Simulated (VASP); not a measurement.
# KCl (P1) in VASP: single point with PBEsol

Aim: the single point of KCl with PBEsol.

All numbers are computed with VASP 6.6.1; they aren't measurements. Logs are shortened: lines on timing, memory, paths and dates and some standing lists are left out, and cuts for length are marked.

### 1 The cell of the first run

The typed cell holds 4 atoms: a = 4.413 Å, b = 4.413 Å, c = 7.644 Å, α = 73.22°, β = 73.22°, γ = 60.00°.

### 2 Single point, PBEsol (atoms displaced along several vibrational modes)

The input, INCAR:

```
  ALGO = Normal
  EDIFF = 1E-6
  ENCUT = 520
  GGA = PS
  ISIF = 2
  ISMEAR = 0
  LASPH = T
  LCHARG = T
  LELF = T
  LREAL = F
  LVHAR = T
  LWAVE = F
  NBANDS = 24
  NELM = 80
  PREC = Accurate
  SIGMA = 0.05
```

The input, KPOINTS:

```
k-points
0
Gamma
  6 6 6
```

The input, POSCAR:

```
KCl
1.0
    0.0000000000     -3.1207041401     -3.1207041401
   -3.1207041401      0.0000000000     -3.1207041401
    3.1207041401      3.1207041401     -6.2414082803
K Cl
2 2
Direct
    0.4619629033      0.5630305371      0.4951189298
    0.0673235176      0.9272073226     -0.0048810702
    0.7338497987      0.7553834004      0.7553834004
    0.2338497987      0.2553834004      0.2553834004
```

Potentials or basis: VASP PAW PBE potentials, release 64 (K_sv, Cl).

Run with:

```
$ cat potpaw_PBE.64/K_sv/POTCAR potpaw_PBE.64/Cl/POTCAR > POTCAR
$ mpirun -np 1 vasp_std > vasp.out
```

OUTCAR:

```text
EDIFF = 1E-6
   ENCUT = 520
   GGA = PS
   ISIF = 2
   ISMEAR = 0
   LASPH = T
   LREAL = F
   NELM = 80
   PREC = Accurate

 ion  position               nearest neighbor table
   1  0.462  0.563  0.495-   4 2.91   3 3.08   3 3.09   4 3.16   4 3.18
   2  0.067  0.927  0.995-   3 2.84   4 2.92   3 3.09   4 3.19
   3  0.734  0.755  0.755-   2 2.84   1 3.08   1 3.09   2 3.09
   4  0.234  0.255  0.255-   1 2.91   2 2.92   1 3.16   1 3.18   2 3.19

  LATTYP: Found a trigonal (rhomboedric) cell.
 ALAT       =     7.6441327815
 COS(alpha) =     0.8333333333

  Lattice vectors:

 A1 = (   3.1207041401,   6.2414082802,  -3.1207041402)
 A2 = (   6.2414082802,   3.1207041401,  -3.1207041402)
 A3 = (   3.1207041401,   3.1207041401,  -6.2414082803)

Analysis of symmetry for initial positions (statically):
=====================================================================
 Subroutine PRICEL returns:
 Original cell was already a primitive cell.

 Routine SETGRP: Setting up the symmetry group for a
 trigonal (rhombohedral) supercell.

 Subroutine GETGRP returns: Found  1 space group operations
 (whereof  1 operations were pure point group operations)
 out of a pool of 12 trial point group operations.

The static configuration has the point symmetry C_1 .

Analysis of symmetry for dynamics (positions and initial velocities):
=====================================================================
 Subroutine PRICEL returns:
 Original cell was already a primitive cell.

 Routine SETGRP: Setting up the symmetry group for a
 trigonal (rhombohedral) supercell.

 Subroutine GETGRP returns: Found  1 space group operations
 (whereof  1 operations were pure point group operations)
 out of a pool of 12 trial point group operations.

The dynamic configuration has the point symmetry C_1 .

 Subroutine INISYM returns: Found  1 space group operations
 (whereof  1 operations are pure point group operations),
 and found     1 'primitive' translations

----------------------------------------------------------------------------------------

                                     Primitive cell

  volume of cell :     121.5676

  direct lattice vectors                    reciprocal lattice vectors
     0.000000000 -3.120704140 -3.120704140     0.080110125 -0.240330376 -0.080110125
    -3.120704140  0.000000000 -3.120704140    -0.240330376  0.080110125 -0.080110125
     3.120704140  3.120704140 -6.241408280     0.080110125  0.080110125 -0.080110125

  length of vectors
     4.413342119  4.413342119  7.644132782     0.265695228  0.265695228  0.138754807

  position of ions in fractional coordinates (direct lattice)
     0.461962903  0.563030537  0.495118930
     0.067323518  0.927207323  0.995118930
     0.733849799  0.755383400  0.755383400
     0.233849799  0.255383400  0.255383400

  ion indices of the primitive-cell ions
   primitive index   ion index
                 1           1
                 2           2
                 3           3
                 4           4

----------------------------------------------------------------------------------------

 KPOINTS: k-points

Automatic generation of k-mesh.
 Grid dimensions read from file:
 generate k-points for:    6    6    6

 Generating k-lattice:

  Cartesian coordinates                     Fractional coordinates (reciprocal lattice)
     0.013351688 -0.040055063 -0.013351688     0.166666667  0.000000000  0.000000000
    -0.040055063  0.013351688 -0.013351688     0.000000000  0.166666667  0.000000000
     0.013351688  0.013351688 -0.013351688     0.000000000  0.000000000  0.166666667

  Length of vectors
     0.044282538  0.044282538  0.023125801

  Shift w.r.t. Gamma in fractional coordinates (k-lattice)
     0.000000000  0.000000000  0.000000000

 Subroutine IBZKPT returns following result:
 ===========================================

 Found    112 irreducible k-points:

 Following reciprocal coordinates:
            Coordinates               Weight
  0.000000  0.000000  0.000000      1.000000
  0.166667  0.000000  0.000000      2.000000
  0.000000  0.166667  0.000000      2.000000
 -0.166667 -0.166667 -0.166667      2.000000
  0.333333  0.000000  0.000000      2.000000
  0.000000  0.333333  0.000000      2.000000
[... 16 lines left out ...]
 -0.166667  0.500000  0.000000      2.000000
 -0.333333  0.500000  0.500000      2.000000
 [... further k-points ...]
   k-points           NKPTS =    112   k-points in BZ     NKDIM =    112   number of bands    NBANDS=     24
   number of dos      NEDOS =    301   number of ions     NIONS =      4
   total plane-waves  NPLWV =  77760
   dimension x,y,z NGX =    36 NGY =   36 NGZ =   60
   dimension x,y,z NGXF=    72 NGYF=   72 NGZF=  120
   ions per type =               2   2
   NGX,Y,Z   is equivalent  to a cutoff of  13.56, 13.56, 13.05 a.u.
   NGXF,Y,Z  is equivalent  to a cutoff of  27.12, 27.12, 26.10 a.u.
 SYSTEM =  unknown system
   PREC   = accura    normal or accurate (medium, high low for compatibility)
   ISTART =      0    job   : 0-new  1-cont  2-samecut
   ICHARG =      2    charge: 1-file 2-atom 10-const
   ISPIN  =      1    spin polarized calculation?
   LNONCOLLINEAR =      F non collinear calculations
   LSORBIT =      F    spin-orbit coupling
   LASPH  =      T    aspherical Exc in radial PAW
   ENCUT  =  520.0 eV  38.22 Ry    6.18 a.u.   8.21  8.21 14.21*2*pi/ulx,y,z
   NELM   =     80;   NELMIN=  2; NELMDL= -5     # of ELM steps
   EDIFF  = 0.1E-05   stopping-criterion for ELM
   LREAL  =      F    real-space projection
   EDIFFG = 0.1E-04   stopping-criterion for IOM
   NSW    =      0    number of steps for IOM
   IBRION =     -1    ionic relax: 0-MD 1-quasi-New 2-CG
   NFREE  =      0    steps in history (QN), initial steepest desc. (CG)
   ISIF   =      2    stress and relaxation
   ISYM   =      2    0-nonsym 1-usesym 2-fastsym
   POTIM  = 0.5000    time-step for ionic-motion
   TEBEG  =    0.0;   TEEND  =   0.0 temperature during run
   PSTRESS=    0.0 pullay stress
   NELECT =      32.0000    total number of electrons
   NUPDOWN=      -1.0000    fix difference up-down
   EMIN   =  10.00;   EMAX   =-10.00  energy-range for DOS
   EFERMI =   0.00;   METHOD = LEGACY
   ISMEAR =     0;   SIGMA  =   0.05  broadening in eV -4-tet -1-fermi 0-gaus
   EFERMI_NEDOS =   21; number of points for ismear=-14 and -15
   IALGO  =     38    algorithm
   IMIX   =      4    mixing-type and parameters
     AMIX     =   0.40;   BMIX     =  1.00
     AMIX_MAG =   1.60;   BMIX_MAG =  1.00
  volume/ion in A,a.u.               =      30.39       205.09
  Fermi-wavevector in a.u.,A,eV,Ry     =   1.049185  1.982673 14.977157  1.100790
  Thomas-Fermi vector in A             =   2.184138
   LORBIT       =      0    0 simple, 1 ext, 2 COOP (PROOUT), +10 PAW based schemes
   GGA     = PS    functional components
   LHFCALC =     F    Hartree Fock is set to
   AEXX    =    0.0000 exact exchange contribution
   IVDW    =     0    specifies the selected vdW correction
   LEPSILON=     F    determine dielectric tensor
   LRPA    =     F    only Hartree local field effects (RPA)
 non-spin polarized calculation
 Gauss-broadening in eV      SIGMA  =   0.05
  energy-cutoff  :      520.00
  volume of cell :      121.57
 maximum number of plane-waves:      3292
 NGX is ok and might be reduce to    36

 number of electron      31.9999998 magnetization

 Free energy of the ion-electron system (eV)
  ---------------------------------------------------
  ext. energy  EPLUGINS =         0.00000000
  ---------------------------------------------------
  free energy    TOTEN  =       -13.90607633 eV

  energy without entropy =      -13.90607633  energy(sigma->0) =      -13.90607633

 E-fermi :  -1.5037     XC(G=0):  -7.8104

 val. band max:       -1.8225029982   @ k =   0.0000   0.0000   0.0000
 cond. band min:       3.2847578959   @ k =   0.0000   0.0000   0.0000
 fundamental gap:      5.1072608942
 Fermi energy:        -1.5037018078

 k-point     1 :       0.0000    0.0000    0.0000
  band No.  band energies     occupation
      1     -28.7808      2.00000
      2     -28.7489      2.00000
      3     -14.1720      2.00000
      4     -13.9638      2.00000
      5     -12.3243      2.00000
      6     -12.3189      2.00000
[... 16 lines left out ...]
     23       7.3901      0.00000
     24       7.6149      0.00000

 k-point     2 :       0.1667    0.0000    0.0000
  band No.  band energies     occupation
      1     -28.7784      2.00000
      2     -28.7472      2.00000
      3     -14.1196      2.00000
      4     -14.0069      2.00000
      5     -12.3661      2.00000
      6     -12.3372      2.00000
[... 16 lines left out ...]
     23       7.6365      0.00000
     24       7.9499      0.00000

 k-point     3 :       0.0000    0.1667    0.0000
  band No.  band energies     occupation
      1     -28.7784      2.00000
      2     -28.7472      2.00000
      3     -14.1181      2.00000
      4     -14.0061      2.00000
      5     -12.3645      2.00000
      6     -12.3292      2.00000
[... 16 lines left out ...]
     23       7.6064      0.00000
     24       8.0263      0.00000
[... 514 lines left out ...]
 k-point    23 :      -0.1667    0.5000    0.0000
  band No.  band energies     occupation
      1     -28.7712      2.00000
      2     -28.7421      2.00000
      3     -14.0501      2.00000
      4     -14.0156      2.00000
      5     -12.4230      2.00000
      6     -12.3906      2.00000
[... 16 lines left out ...]
     23       8.4888      0.00000
     24       8.8217      0.00000

 k-point    24 :      -0.3333    0.5000    0.5000
  band No.  band energies     occupation
      1     -28.7709      2.00000
      2     -28.7423      2.00000
      3     -14.0401      2.00000
      4     -14.0302      2.00000
      5     -12.4093      2.00000
      6     -12.3971      2.00000
[... 16 lines left out ...]
     23       8.2588      0.00000
     24       8.7968      0.00000

 [... further k-points ...]

------------------------ aborting loop because EDIFF is reached ----------------------------------------

  FORCE on cell =-STRESS in cart. coord.  units (eV):
  Direction    XX          YY          ZZ          XY          YZ          ZX
  --------------------------------------------------------------------------------------
  -------------------------------------------------------------------------------------
  Total        0.8717056      0.8875806      0.0270033      0.2176946      0.0065119     -0.0773149
  in kB       11.4884822     11.6977035      0.3558847      2.8690653      0.0858228     -1.0189579
  external PRESSURE =       7.8473568 kB  Pullay stress =       0.0000000 kB

 VOLUME and BASIS-vectors are now :
 -----------------------------------------------------------------------------
  energy-cutoff  :      520.00
  volume of cell :      121.57
      direct lattice vectors                 reciprocal lattice vectors
     0.000000000 -3.120704140 -3.120704140     0.080110125 -0.240330376 -0.080110125
    -3.120704140  0.000000000 -3.120704140    -0.240330376  0.080110125 -0.080110125
     3.120704140  3.120704140 -6.241408280     0.080110125  0.080110125 -0.080110125

 POSITION                                       TOTAL-FORCE (eV/Angst)
 -----------------------------------------------------------------------------------
     -0.21193      0.10347     -6.28894         0.355834     -0.067050      0.065976
      0.21193      2.89537     -9.31458        -0.308763      0.503238     -0.056476
      0.00000      0.06720     -9.36211        -0.023881     -0.387864     -0.017141
      0.00000      0.06720     -3.12070        -0.023190     -0.048325      0.007641
 -----------------------------------------------------------------------------------
    total drift:                                0.000167     -0.000386      0.000029

  FREE ENERGIE OF THE ION-ELECTRON SYSTEM (eV)
  ---------------------------------------------------
  free  energy   TOTEN  =       -13.9060763299 eV

  energy  without entropy=      -13.9060763299  energy(sigma->0) =      -13.90607633
```

Wall time 8.7 min (1 thread of Intel Xeon Platinum 8259CL at 2.50GHz (Skylake/Cascade Lake), shared host); peak memory 0.43 GiB.

What came out:

- Free energy: -13.9061 eV
- Pressure: 0.8 GPa
- Largest force: 0.593 eV/Å
- Band gap on the k mesh: 5.11 eV

Forces on the atoms (eV/Å):
```
K    0.356 -0.067  0.066
K   -0.309  0.503 -0.056
Cl  -0.024 -0.388 -0.017
Cl  -0.023 -0.048  0.008
```

Levels at points of the mesh, in eV from the valence-band top:
```csv
k point,band 14,band 15,band 16,band 17,band 18,band 19
"(0.00, 0.00, 0.00)",-0.02,-0.01,0.00,5.11,7.36,8.21
"(0.50, 0.00, 0.00)",-0.39,-0.33,-0.24,7.30,7.31,8.10
"(0.00, 0.50, 0.00)",-0.40,-0.34,-0.23,7.26,7.37,8.11
"(0.50, 0.50, 0.50)",-0.40,-0.30,-0.25,7.24,7.37,8.19
"(0.50, 0.50, 0.00)",-0.32,-0.23,-0.22,6.49,7.39,8.23
"(0.00, 0.50, 0.50)",-0.35,-0.24,-0.20,6.44,7.49,8.36
"(0.50, 0.00, 0.50)",-0.35,-0.24,-0.19,6.43,7.44,8.32
"(0.00, 0.00, 0.50)",-0.22,-0.13,-0.11,6.37,6.39,7.94
```

Caveat: the cell differs from its parent crystal (atoms displaced along several vibrational modes); the PAW data sets were made with another functional, which shifts forces and pressure a little.
